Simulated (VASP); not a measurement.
Write the native input for VASP 6.6.1 that does the following.

```
Task                   : single point
Functional             : PBE
Potentials or basis    : VASP PAW PBE potentials, release 64 (Al, O)
Cutoff                 : 520 eV
k mesh                 : 3 × 3 × 3
Occupations            : fermi-dirac, width 0.05 eV
Spin                   : no spin polarisation
Dipole correction      : no
Further INCAR settings : LREAL = Auto; ALGO = Normal; EDIFF = 1e-06; NBANDS = 73
```

The structure of Al32O (a cell with a defect) lies in POSCAR:

```
Al32O
1.0
    8.1000000000      0.0000000000      0.0000000000
    0.0000000000      8.1000000000      0.0000000000
    0.0000000000      0.0000000000      8.1000000000
Al O
32 1
Direct
    0.4955719753     -0.0017772840      0.0023229630
    0.7431859259      0.2501301235      0.0036500000
    0.7468901235      0.0001150617      0.2472853086
   -0.0060543210     -0.0007493827      0.0030137037
    0.2440281481      0.2448383951      0.0048779012
    0.4905134568      0.4971462963      0.0144629630
    0.7433003704      0.7467445679      0.0056365432
    0.2458875309     -0.0007545679      0.2549592593
    0.4970307407      0.2406722222      0.2513764198
    0.7490539506      0.4988651852      0.2535933333
    0.4948012346     -0.0040149383      0.5050181481
    0.7506116049      0.2352072840      0.4982850617
    0.7438822222     -0.0040180247      0.7540998765
    0.0014102469      0.4997024691      0.0117592593
    0.2456017284      0.7514132099      0.0032980247
   -0.0023483951      0.2459693827      0.2512481481
    0.2371491358      0.4997007407      0.2474814815
    0.4969062963      0.7547655556      0.2529493827
    0.0016104938      0.0001135802      0.5020101235
    0.2452472840      0.2501208642      0.5057197531
    0.4818372840      0.4932129630      0.4699595062
    0.7544995062      0.7606741975      0.4943980247
    0.2465914815     -0.0017735802      0.7533298765
    0.4918846914      0.2438106173      0.7570298765
    0.7789708642      0.4932170370      0.7670337037
   -0.0007975309      0.7523516049      0.2496949383
   -0.0046875309      0.4988675309      0.4998261728
    0.2432600000      0.7467441975      0.5056016049
   -0.0024696296      0.2406630864      0.7518680247
    0.2344304938      0.4971400000      0.7583903704
    0.4943043210      0.7423617284      0.7545970370
   -0.0040401235      0.7547743210      0.7519932099
    0.5934775309      0.5441964198      0.6554288889
```

One way to write it, as run:

INCAR

```
ALGO = Normal
EDIFF = 1E-6
ENCUT = 520
GGA = PE
ISIF = 2
ISMEAR = -1
LASPH = T
LCHARG = T
LELF = T
LREAL = Auto
LVHAR = T
LWAVE = F
NBANDS = 73
NELM = 80
PREC = Accurate
SIGMA = 0.05
```

KPOINTS

```
k-points
0
Gamma
  3 3 3
```

Potentials or basis: VASP PAW PBE potentials, release 64 (Al, O).

Launch:

```sh
$ cat potpaw_PBE.64/Al/POTCAR potpaw_PBE.64/O/POTCAR > POTCAR
$ mpirun -np 1 vasp_std > vasp.out
```

Results of the run:

```yaml
Pressure: 1.2 GPa
Largest_force: 1.169 eV/Å
Band_gap_on_the_k_mesh: zero (band 51 reaches 8.17 eV, above the bottom of band 52 at 7.84 eV)
```

It took 7.9 min on 1 thread of AMD EPYC 9R45 96-Core Processor (Zen 5), on a shared host, peak memory 0.63 GiB.
